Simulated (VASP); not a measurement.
# Nb in VASP: a series of runs

Aim: see how the results for Nb move with the level of theory and the settings. Levels: HSE06, PBE-based screened hybrid with 25 % exact exchange, BLYP+D4, PBEsol. Tasks: single point, relaxation of cell and atoms.

Everything below comes from runs of VASP 6.6.1. Logs are shortened: lines on timing, memory, paths and dates and some standing lists are left out, and cuts for length are marked.

## (1) The cell of the first run

The structure is cubic, space group Fm-3m (No. 225). The conventional cell has a = 4.213 Å, b = 4.213 Å, c = 4.213 Å, α = 90.00°, β = 90.00°, γ = 90.00°. Nb (site symmetry m-3m) has 12 Nb at 2.98 Å within 3.9 Å.

This isn't the form of Nb at room conditions, which is bcc.

## (2) Single point, HSE06

Contents of POSCAR:

```
Nb
1.0
    0.0000000000      2.1062912597      2.1062912597
    2.1062912597      0.0000000000      2.1062912597
    2.1062912597      2.1062912597      0.0000000000
Nb
1
Direct
    0.0000000000      0.0000000000      0.0000000000
```

Contents of INCAR.step1:

```
PREC = Accurate ; ENCUT = 520
EDIFF = 1E-5 ; ISMEAR = -1
SIGMA = 0.05 ; LREAL = F
LASPH = T ; NELM = 60
ALGO = Normal ; ISIF = 2
LWAVE = T ; LCHARG = F
NBANDS = 12 ; GGA = PE
```

Contents of INCAR.step2:

```
PREC = Accurate ; ENCUT = 520
EDIFF = 1E-6 ; ISMEAR = -1
SIGMA = 0.05 ; LREAL = F
LASPH = T ; NELM = 60
ALGO = Normal ; ISIF = 2
LWAVE = F ; LCHARG = F
GGA = PE ; LHFCALC = T
HFSCREEN = 0.2079 ; PRECFOCK = Normal
NBANDS = 12 ; ISTART = 1
```

Contents of KPOINTS:

```
Automatic mesh
0
Gamma
  6 6 6
```

Potentials or basis: VASP PAW PBE potentials, release 64 (Nb_sv).

The run is started by

```
$ cat potpaw_PBE.64/Nb_sv/POTCAR > POTCAR
$ cp INCAR.step1 INCAR
$ mpirun -np 1 vasp_std > vasp.out
$ cp INCAR.step2 INCAR
$ mpirun -np 1 vasp_std > vasp.out
```

OUTCAR:

```text
PREC = Accurate
   ENCUT = 520
   EDIFF = 1E-6
   ISMEAR = -1
   LREAL = F
   LASPH = T
   NELM = 60
   ISIF = 2
   GGA = PE
   LHFCALC = T
   HFSCREEN = 0.2079
   PRECFOCK = Normal
   ISTART = 1

 ion  position               nearest neighbor table
   1  0.000  0.000  0.000-

  LATTYP: Found a face centered cubic cell.
 ALAT       =     4.2125825194

  Lattice vectors:

 A1 = (   0.0000000000,   2.1062912597,   2.1062912597)
 A2 = (   2.1062912597,   0.0000000000,   2.1062912597)
 A3 = (   2.1062912597,   2.1062912597,   0.0000000000)

Analysis of symmetry for initial positions (statically):
=====================================================================
 Subroutine PRICEL returns:
 Original cell was already a primitive cell.

 Routine SETGRP: Setting up the symmetry group for a
 face centered cubic supercell.

 Subroutine GETGRP returns: Found 48 space group operations
 (whereof 48 operations were pure point group operations)
 out of a pool of 48 trial point group operations.

The static configuration has the point symmetry O_h .

Analysis of symmetry for dynamics (positions and initial velocities):
=====================================================================
 Subroutine PRICEL returns:
 Original cell was already a primitive cell.

 Routine SETGRP: Setting up the symmetry group for a
 face centered cubic supercell.

 Subroutine GETGRP returns: Found 48 space group operations
 (whereof 48 operations were pure point group operations)
 out of a pool of 48 trial point group operations.

The dynamic configuration has the point symmetry O_h .

 Subroutine INISYM returns: Found 48 space group operations
 (whereof 48 operations are pure point group operations),
 and found     1 'primitive' translations

----------------------------------------------------------------------------------------

                                     Primitive cell

  volume of cell :      18.6890

  direct lattice vectors                    reciprocal lattice vectors
     0.000000000  2.106291260  2.106291260    -0.237384074  0.237384074  0.237384074
     2.106291260  0.000000000  2.106291260     0.237384074 -0.237384074  0.237384074
     2.106291260  2.106291260  0.000000000     0.237384074  0.237384074 -0.237384074

  length of vectors
     2.978745666  2.978745666  2.978745666     0.411161277  0.411161277  0.411161277

  position of ions in fractional coordinates (direct lattice)
     0.000000000  0.000000000  0.000000000

  ion indices of the primitive-cell ions
   primitive index   ion index
                 1           1

----------------------------------------------------------------------------------------

 KPOINTS: Automatic mesh

Automatic generation of k-mesh.
 Grid dimensions read from file:
 generate k-points for:    6    6    6

 Generating k-lattice:

  Cartesian coordinates                     Fractional coordinates (reciprocal lattice)
    -0.039564012  0.039564012  0.039564012     0.166666667  0.000000000  0.000000000
     0.039564012 -0.039564012  0.039564012     0.000000000  0.166666667  0.000000000
     0.039564012  0.039564012 -0.039564012     0.000000000  0.000000000  0.166666667

  Length of vectors
     0.068526879  0.068526879  0.068526879

  Shift w.r.t. Gamma in fractional coordinates (k-lattice)
     0.000000000  0.000000000  0.000000000

 Subroutine IBZKPT returns following result:
 ===========================================

 Found     16 irreducible k-points:

 Following reciprocal coordinates:
            Coordinates               Weight
  0.000000  0.000000  0.000000      1.000000
  0.166667  0.000000  0.000000      8.000000
  0.333333  0.000000  0.000000      8.000000
  0.500000  0.000000  0.000000      4.000000
  0.166667  0.166667  0.000000      6.000000
  0.333333  0.166667  0.000000     24.000000
[... 8 lines left out ...]
 -0.333333  0.333333  0.166667     24.000000
 -0.333333  0.500000  0.166667     12.000000
   k-points           NKPTS =     16   k-points in BZ     NKDIM =    216   number of bands    NBANDS=     12
   number of dos      NEDOS =    301   number of ions     NIONS =      1
   total plane-waves  NPLWV =  13824
   dimension x,y,z NGX =    24 NGY =   24 NGZ =   24
   dimension x,y,z NGXF=    48 NGYF=   48 NGZF=   48
   ions per type =               1
   NGX,Y,Z   is equivalent  to a cutoff of  13.39, 13.39, 13.39 a.u.
   NGXF,Y,Z  is equivalent  to a cutoff of  26.79, 26.79, 26.79 a.u.
 SYSTEM =  unknown system
   PREC   = accura    normal or accurate (medium, high low for compatibility)
   ISTART =      1    job   : 0-new  1-cont  2-samecut
   ICHARG =      0    charge: 1-file 2-atom 10-const
   ISPIN  =      1    spin polarized calculation?
   LNONCOLLINEAR =      F non collinear calculations
   LSORBIT =      F    spin-orbit coupling
   LASPH  =      T    aspherical Exc in radial PAW
   ENCUT  =  520.0 eV  38.22 Ry    6.18 a.u.   5.54  5.54  5.54*2*pi/ulx,y,z
   NELM   =     60;   NELMIN=  2; NELMDL=  0     # of ELM steps
   EDIFF  = 0.1E-05   stopping-criterion for ELM
   LREAL  =      F    real-space projection
   EDIFFG = 0.1E-04   stopping-criterion for IOM
   NSW    =      0    number of steps for IOM
   IBRION =     -1    ionic relax: 0-MD 1-quasi-New 2-CG
   NFREE  =      0    steps in history (QN), initial steepest desc. (CG)
   ISIF   =      2    stress and relaxation
   ISYM   =      3    0-nonsym 1-usesym 2-fastsym
   POTIM  = 0.5000    time-step for ionic-motion
   TEBEG  =    0.0;   TEEND  =   0.0 temperature during run
   PSTRESS=    0.0 pullay stress
   NELECT =      13.0000    total number of electrons
   NUPDOWN=      -1.0000    fix difference up-down
   EMIN   =  10.00;   EMAX   =-10.00  energy-range for DOS
   EFERMI =   0.00;   METHOD = LEGACY
   ISMEAR =    -1;   SIGMA  =   0.05  broadening in eV -4-tet -1-fermi 0-gaus
   EFERMI_NEDOS =   21; number of points for ismear=-14 and -15
   IALGO  =     38    algorithm
   IMIX   =      1    mixing-type and parameters
     AMIX     =   0.40;   BMIX     =  1.00
     AMIX_MAG =   1.60;   BMIX_MAG =  1.00
  volume/ion in A,a.u.               =      18.69       126.12
  Fermi-wavevector in a.u.,A,eV,Ry     =   1.450533  2.741109 28.627272  2.104045
  Thomas-Fermi vector in A             =   2.568134
   LORBIT       =      0    0 simple, 1 ext, 2 COOP (PROOUT), +10 PAW based schemes
   GGA     = PE    functional components
   LHFCALC =     T    Hartree Fock is set to
   PRECFOCK=normal    Normal, Fast or Accurate (Low or Medium for compatibility)
   ENCUT4O =  -1.0   cutoff for four orbital integrals eV
   NKREDX  =     1    reduce k-point grid by
   NKREDY  =     1    reduce k-point grid by
   NKREDZ  =     1    reduce k-point grid by
   AEXX    =    0.2500 exact exchange contribution
   HFSCREEN=    0.2079 screening length (either q_TF or 0.3 A-1)
   HFSCREENC=   0.2079 screening length for correlation (either q_TF or 0.3 A-1)
   ENCUTFOCK=  -1.0 apply spherical cutoff to Coloumb kernel
   IVDW    =     0    specifies the selected vdW correction
   LEPSILON=     F    determine dielectric tensor
   LRPA    =     F    only Hartree local field effects (RPA)
 non-spin polarized calculation
  energy-cutoff  :      520.00
  volume of cell :       18.69
 maximum number of plane-waves:       531
 NGX is ok and might be reduce to    24

 number of electron      13.0000001 magnetization

 Free energy of the ion-electron system (eV)
  ---------------------------------------------------
  ext. energy  EPLUGINS =         0.00000000
  ---------------------------------------------------
  free energy    TOTEN  =       -11.51386236 eV

  energy without entropy =      -11.50372309  energy(sigma->0) =      -11.50879272

 E-fermi :  11.0757     XC(G=0): -10.0970

 val. band max:       10.9321874763   @ k =   0.5000   0.1667   0.0000
 cond. band min:      11.1488082111   @ k =   0.5000   0.0000   0.0000
 fundamental gap:      0.2166207348
 Fermi energy:        11.0757408494

 k-point     1 :       0.0000    0.0000    0.0000
  band No.  band energies     occupation
      1     -47.8510      2.00000
      2     -21.7265      2.00000
      3     -21.7265      2.00000
      4     -21.7265      2.00000
      5       3.6110      2.00000
      6      11.2945      0.02488
      7      11.2945      0.02488
      8      11.2945      0.02488
      9      14.4678      0.00000
     10      14.4678      0.00000
     11      23.3863      0.00000
     12      28.5897      0.00000

 k-point     2 :       0.1667    0.0000    0.0000
  band No.  band energies     occupation
      1     -47.7965      2.00000
      2     -22.0836      2.00000
      3     -21.7675      2.00000
      4     -21.7675      2.00000
      5       4.6910      2.00000
      6      10.4153      2.00000
      7      11.6962      0.00001
      8      11.6962      0.00001
      9      14.1663      0.00000
     10      14.1663      0.00000
     11      25.0288      0.00000
     12      26.2315      0.00000

 k-point     3 :       0.3333    0.0000    0.0000
  band No.  band energies     occupation
      1     -47.6856      2.00000
      2     -22.7618      2.00000
      3     -21.8491      2.00000
      4     -21.8491      2.00000
      5       6.2885      2.00000
      6      10.4369      1.99999
      7      11.5174      0.00029
      8      11.5174      0.00029
      9      15.1623      0.00000
     10      15.1623      0.00000
     11      22.9698      0.00000
     12      26.3212      0.00000
[... 166 lines left out ...]
 k-point    15 :      -0.3333    0.3333    0.1667
  band No.  band energies     occupation
      1     -47.5751      2.00000
      2     -22.7682      2.00000
      3     -22.4234      2.00000
      4     -22.0822      2.00000
      5       8.4421      2.00000
      6       8.5863      2.00000
      7       9.9998      2.00000
      8      13.2711      0.00000
      9      15.9654      0.00000
     10      20.3188      0.00000
     11      21.2605      0.00000
     12      25.9387      0.00000

 k-point    16 :      -0.3333    0.5000    0.1667
  band No.  band energies     occupation
      1     -47.5573      2.00000
      2     -22.7907      2.00000
      3     -22.3896      2.00000
      4     -22.2075      2.00000
      5       7.3538      2.00000
      6       8.0932      2.00000
      7      11.2781      0.03433
      8      14.2414      0.00000
      9      16.9214      0.00000
     10      20.3122      0.00000
     11      22.7464      0.00000
     12      22.8381      0.00000

------------------------ aborting loop because EDIFF is reached ----------------------------------------

  FORCE on cell =-STRESS in cart. coord.  units (eV):
  Direction    XX          YY          ZZ          XY          YZ          ZX
  --------------------------------------------------------------------------------------
  -------------------------------------------------------------------------------------
  Total       -0.0557380     -0.0557380     -0.0557380     -0.0000000     -0.0000000      0.0000000
  in kB       -4.7783322     -4.7783322     -4.7783322     -0.0000000     -0.0000000      0.0000000
  external PRESSURE =      -4.7783322 kB  Pullay stress =       0.0000000 kB

 VOLUME and BASIS-vectors are now :
 -----------------------------------------------------------------------------
  energy-cutoff  :      520.00
  volume of cell :       18.69
      direct lattice vectors                 reciprocal lattice vectors
     0.000000000  2.106291260  2.106291260    -0.237384074  0.237384074  0.237384074
     2.106291260  0.000000000  2.106291260     0.237384074 -0.237384074  0.237384074
     2.106291260  2.106291260  0.000000000     0.237384074  0.237384074 -0.237384074

 POSITION                                       TOTAL-FORCE (eV/Angst)
 -----------------------------------------------------------------------------------
      0.00000      0.00000      0.00000        -0.000000      0.000000      0.000000
 -----------------------------------------------------------------------------------
    total drift:                                0.000000      0.000000      0.000000

  FREE ENERGIE OF THE ION-ELECTRON SYSTEM (eV)
  ---------------------------------------------------
  free  energy   TOTEN  =       -11.5138623559 eV

  energy  without entropy=      -11.5037230894  energy(sigma->0) =      -11.50879272
```

Wall time 14 min (1 thread of Intel Xeon Platinum 8259CL at 2.50GHz (Skylake/Cascade Lake), shared host); peak memory 0.24 GiB.

What came out:

| Item | Value |
| --- | --- |
| Free energy | -11.5139 eV |
| Pressure | -0.5 GPa |
| Band gap on the k mesh | zero (an odd number of electrons rules out a gap without spin polarisation) |

Caveat: the k points lie up to 0.43 Å⁻¹ apart, too coarse for converged energies and pressures of a metal; the PAW data sets were made with another functional, which shifts forces and pressure a little.

[end of part 1 of 3]

The gap in the log of VASP goes by the Fermi energy; the results here count the filled bands.